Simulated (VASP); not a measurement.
# C19O in VASP: a series of runs

Runs on C19O. Level: PBEsol. Tasks: single point.

All numbers are computed with VASP 6.6.1; they aren't measurements. Logs are shortened: lines on timing, memory, paths and dates and some standing lists are left out, and cuts for length are marked.

**1. The cell of the first run**

The cell holds a slab with vacuum, 20 atoms: a = 7.398 Å, b = 7.398 Å, c = 11.000 Å, α = 90.00°, β = 90.00°, γ = 120.00°.

**2. Single point, PBEsol**

Input file INCAR:

```
SYSTEM = C19O
PREC = Accurate ; ENCUT = 1000
EDIFF = 1E-6 ; ISMEAR = -1
SIGMA = 0.02 ; LREAL = Auto
LASPH = .True. ; NELM = 120
ALGO = Normal ; ISIF = 2
LWAVE = .False. ; LCHARG = .False.
GGA = PS ; NBANDS = 57
GGA_COMPAT = .False. ; NELMDL = -8
```

Input file KPOINTS:

```
regular mesh
0
Gamma
  2 2 1
  0 0 0
```

Input file POSCAR:

```
C19O
1.0
    7.3980000000      0.0000000000      0.0000000000
   -3.6990000000      6.4068560000      0.0000000000
    0.0000000000      0.0000000000     11.0000000000
C O
19 1
Direct
    0.0221861533      0.0156156155      0.0715456364
    0.2425160253      0.1257790092      0.0715085455
    0.0216365487      0.3466815861      0.0716035455
    0.2431040377      0.4574121847      0.0715847273
    0.0199377621      0.6805884197      0.0716165455
    0.2447834517      0.7929926941      0.0716238182
    0.3549191979      0.0133204180      0.0715679091
    0.5764012064      0.1240619424      0.0715670909
    0.3532302920      0.3472486349      0.0714726364
    0.5780502705      0.4596323064      0.0714930000
    0.3554923160      0.6822230748      0.0716456364
    0.5758150176      0.7924115978      0.0715797273
    0.6865855487      0.0139140009      0.0715785455
    0.9114481956      0.1263565156      0.0715780909
    0.6888324118      0.3489143505      0.0715462727
    0.9091859822      0.4590824267      0.0716180909
    0.6882596518      0.6800099768      0.0715074545
    0.9097630260      0.7907607101      0.0715390909
    0.5729465331      0.5760504060      0.3710067273
    0.7216487464      0.6254367197      0.4243017273
```

Potentials or basis: VASP PAW PBE potentials, release 64 (C_h, O_h).

On the command line:

```
$ cat potpaw_PBE.64/C_h/POTCAR potpaw_PBE.64/O_h/POTCAR > POTCAR
$ mpirun -np 1 vasp_std > vasp.out
```

OUTCAR:

```text
SYSTEM = C19O
   PREC = Accurate
   ENCUT = 1000
   EDIFF = 1E-6
   ISMEAR = -1
   LREAL = Auto
   LASPH = .True.
   NELM = 120
   ISIF = 2
   GGA = PS
   NELMDL = -8

 ion  position               nearest neighbor table
   1  0.022  0.016  0.072-   2 1.41  14 1.42  18 1.44
   2  0.243  0.126  0.072-   1 1.41   9 1.42   7 1.44
   3  0.022  0.347  0.072-  14 1.41   4 1.42  16 1.44
   4  0.243  0.457  0.072-   9 1.41   3 1.42  11 1.44
   5  0.020  0.681  0.072-  18 1.41  16 1.42   6 1.44
   6  0.245  0.793  0.072-   7 1.41  11 1.42   5 1.44
[... 10 lines left out ...]
  17  0.688  0.680  0.072-  10 1.41  18 1.42  12 1.44
  18  0.910  0.791  0.072-   5 1.41  17 1.42   1 1.44
  19  0.573  0.576  0.371-  20 1.13
  20  0.722  0.625  0.424-  19 1.13

  LATTYP: Found a hexagonal cell.
 ALAT       =     7.3980000000
 C/A-ratio  =     1.4868883482

  Lattice vectors:

 A1 = (   7.3980000000,   0.0000000000,   0.0000000000)
 A2 = (  -3.6990000000,   6.4068560000,   0.0000000000)
 A3 = (   0.0000000000,   0.0000000000,  11.0000000000)

Analysis of symmetry for initial positions (statically):
=====================================================================
 Subroutine PRICEL returns:
 Original cell was already a primitive cell.

 Routine SETGRP: Setting up the symmetry group for a
 hexagonal supercell.

 Subroutine GETGRP returns: Found  1 space group operations
 (whereof  1 operations were pure point group operations)
 out of a pool of 24 trial point group operations.

The static configuration has the point symmetry C_1 .

Analysis of symmetry for dynamics (positions and initial velocities):
=====================================================================
 Subroutine PRICEL returns:
 Original cell was already a primitive cell.

 Routine SETGRP: Setting up the symmetry group for a
 hexagonal supercell.

 Subroutine GETGRP returns: Found  1 space group operations
 (whereof  1 operations were pure point group operations)
 out of a pool of 24 trial point group operations.

The dynamic configuration has the point symmetry C_1 .

 Subroutine INISYM returns: Found  1 space group operations
 (whereof  1 operations are pure point group operations),
 and found     1 'primitive' translations

----------------------------------------------------------------------------------------

                                     Primitive cell
[... 109 lines left out ...]
   NSW    =      0    number of steps for IOM
   IBRION =     -1    ionic relax: 0-MD 1-quasi-New 2-CG
   NFREE  =      0    steps in history (QN), initial steepest desc. (CG)
   ISIF   =      2    stress and relaxation
   ISYM   =      2    0-nonsym 1-usesym 2-fastsym
   POTIM  = 0.5000    time-step for ionic-motion
   TEBEG  =    0.0;   TEEND  =   0.0 temperature during run
   PSTRESS=    0.0 pullay stress
   NELECT =      82.0000    total number of electrons
   NUPDOWN=      -1.0000    fix difference up-down
   EMIN   =  10.00;   EMAX   =-10.00  energy-range for DOS
   EFERMI =   0.00;   METHOD = LEGACY
   ISMEAR =    -1;   SIGMA  =   0.02  broadening in eV -4-tet -1-fermi 0-gaus
   EFERMI_NEDOS =   21; number of points for ismear=-14 and -15
   IALGO  =     38    algorithm
   IMIX   =      4    mixing-type and parameters
     AMIX     =   0.40;   BMIX     =  1.00
     AMIX_MAG =   1.60;   BMIX_MAG =  1.00
  volume/ion in A,a.u.               =      26.07       175.92
  Fermi-wavevector in a.u.,A,eV,Ry     =   0.883681  1.669915 10.624679  0.780892
  Thomas-Fermi vector in A             =   2.004480
   LORBIT       =      0    0 simple, 1 ext, 2 COOP (PROOUT), +10 PAW based schemes
   GGA     = PS    functional components
   LHFCALC =     F    Hartree Fock is set to
   AEXX    =    0.0000 exact exchange contribution
   IVDW    =     0    specifies the selected vdW correction
   LEPSILON=     F    determine dielectric tensor
   LRPA    =     F    only Hartree local field effects (RPA)
 non-spin polarized calculation
  energy-cutoff  :     1000.00
  volume of cell :      521.38
 maximum number of plane-waves:     37478
 NGX is ok and might be reduce to    80

 number of electron      82.0000000 magnetization

 Free energy of the ion-electron system (eV)
  ---------------------------------------------------
  ext. energy  EPLUGINS =         0.00000000
  ---------------------------------------------------
  free energy    TOTEN  =      -188.70779572 eV

  energy without entropy =     -188.70657182  energy(sigma->0) =     -188.70718377

 E-fermi :  -1.0253     XC(G=0):  -4.5978

 val. band max:       -1.1287701318   @ k =   0.0000   0.0000   0.0000
 cond. band min:      -0.9216892601   @ k =   0.0000   0.0000   0.0000
 fundamental gap:      0.2070808717
 Fermi energy:        -1.0252680967

 k-point     1 :       0.0000    0.0000    0.0000
  band No.  band energies     occupation
      1     -25.8466      2.00000
      2     -20.5099      2.00000
      3     -18.0089      2.00000
      4     -18.0027      2.00000
      5     -17.9000      2.00000
      6     -17.8964      2.00000
[... 213 lines left out ...]
     52       4.5629      0.00000
     53       4.8100      0.00000
 [bands above 53 left out]

------------------------ aborting loop because EDIFF is reached ----------------------------------------

  FORCE on cell =-STRESS in cart. coord.  units (eV):
  Direction    XX          YY          ZZ          XY          YZ          ZX
  --------------------------------------------------------------------------------------
  -------------------------------------------------------------------------------------
  Total       -2.6176933     -2.6484923     -0.0901766      0.0217679      0.0169608      0.0293648
  in kB       -8.0440984     -8.1387427     -0.2771101      0.0668922      0.0521199      0.0902371
  external PRESSURE =      -5.4866504 kB  Pullay stress =       0.0000000 kB

 VOLUME and BASIS-vectors are now :
 -----------------------------------------------------------------------------
  energy-cutoff  :     1000.00
  volume of cell :      521.38
      direct lattice vectors                 reciprocal lattice vectors
     7.398000000  0.000000000  0.000000000     0.135171668  0.078041398  0.000000000
    -3.699000000  6.406856000  0.000000000     0.000000000  0.156082796  0.000000000
     0.000000000  0.000000000 11.000000000     0.000000000  0.000000000  0.090909091

 POSITION                                       TOTAL-FORCE (eV/Angst)
 -----------------------------------------------------------------------------------
      0.10637      0.10005      0.78700        -0.000157     -0.012914      0.001599
      1.32888      0.80585      0.78659         0.011518     -0.007798      0.001447
     -1.12231      2.22114      0.78764        -0.011028      0.005806      0.000177
      0.10652      2.93057      0.78743         0.000365      0.013717      0.000642
     -2.37000      4.36043      0.78778         0.010530      0.006404      0.000588
     -1.12237      5.08059      0.78786        -0.011156     -0.006260      0.000884
[... 12 lines left out ...]
      2.10785      3.69067      4.08107        -0.072357     -0.020673     -0.046478
      3.02527      4.00708      4.66732         0.068981      0.021881      0.041409
 -----------------------------------------------------------------------------------
    total drift:                                0.000614      0.001160      0.001067

  FREE ENERGIE OF THE ION-ELECTRON SYSTEM (eV)
  ---------------------------------------------------
  free  energy   TOTEN  =      -188.7077957181 eV

  energy  without entropy=     -188.7065718217  energy(sigma->0) =     -188.70718377
```

stdout:

```text
POSCAR found type information on POSCAR C O
 POSCAR found :  2 types and      20 ions
 scaLAPACK will be used
 -----------------------------------------------------------------------------
|                                                                             |
|                                                                             |
|     You enforced a specific xc type in the INCAR file but a different       |
|     I HOPE YOU KNOW WHAT YOU ARE DOING!                                     |
|                                                                             |
 -----------------------------------------------------------------------------

 LDA part: xc-table for (Slater+PW92), standard interpolation
 POSCAR, INCAR and KPOINTS ok, starting setup
 FFT: planning ... GRIDC
 FFT: planning ... GRID_SOFT
 FFT: planning ... GRID
 WAVECAR not read
 entering main loop
```

Wall time 14 min (1 thread of Intel Xeon Platinum 8375C at 2.90GHz (Ice Lake), shared host); peak memory 1.4 GiB.

What came out:

* Free energy: -188.7078 eV
* Largest force: 0.088 eV/Å
* Band gap on the k mesh: 0.21 eV

Forces on the atoms (eV/Å):
```
C    0.000 -0.013  0.002
C    0.012 -0.008  0.001
C   -0.011  0.006  0.000
C    0.000  0.014  0.001
C    0.011  0.006  0.001
C   -0.011 -0.006  0.001
C   -0.010  0.006 -0.002
C    0.000  0.013  0.001
C    0.011  0.007  0.002
C   -0.010 -0.006 -0.001
C    0.002 -0.013  0.000
C    0.010 -0.007  0.000
C    0.011  0.006  0.001
C   -0.011 -0.006 -0.002
C    0.001 -0.013  0.000
C    0.011 -0.006  0.000
C   -0.012  0.006 -0.002
C    0.001  0.012  0.001
C   -0.072 -0.021 -0.046
O    0.069  0.022  0.041
```

Caveat: the k points lie up to 0.49 Å⁻¹ apart; there is no dipole correction, which matters where the two faces differ; the PAW data sets were made with another functional, which shifts forces and pressure a little.

(Part 1 of 2 ends here.)
